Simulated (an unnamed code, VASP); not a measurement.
Two plane-wave programs on Rb

```
Rb
1.0
     7.68412    0.00000    0.00000
    -3.84206    6.65464    0.00000
     0.00000    0.00000    4.59258
Rb
3
Direct
  0.00000 0.00000 0.00000
  0.33333 0.66667 0.50000
  0.66667 0.33333 0.50000
```

Alike in both runs: functional LDA; k mesh 5 × 5 × 7; occupations fermi-dirac, width 0.1 eV; no spin polarisation.

The unnamed code relaxed the structure, and its values are those at the end. VASP's run is a single point on that final structure, the one shown.

|  | VASP | unnamed code |
| --- | --- | --- |
| version | VASP 6.6.1 | unnamed code |
| potentials or method | VASP PAW LDA potentials, release 64 (Rb_sv), cutoff 520 eV | plane waves (420 eV) with PAW, scalar-relativistic |
| valence electrons in the cell | 27 | 27 |

```tsv
	VASP	unnamed code	unnamed code less VASP
pressure (GPa)	0.0	0.0	0.00
```

LDA's correlation is that of Perdew and Zunger in VASP and of Perdew and Wang (1992) in the unnamed code.
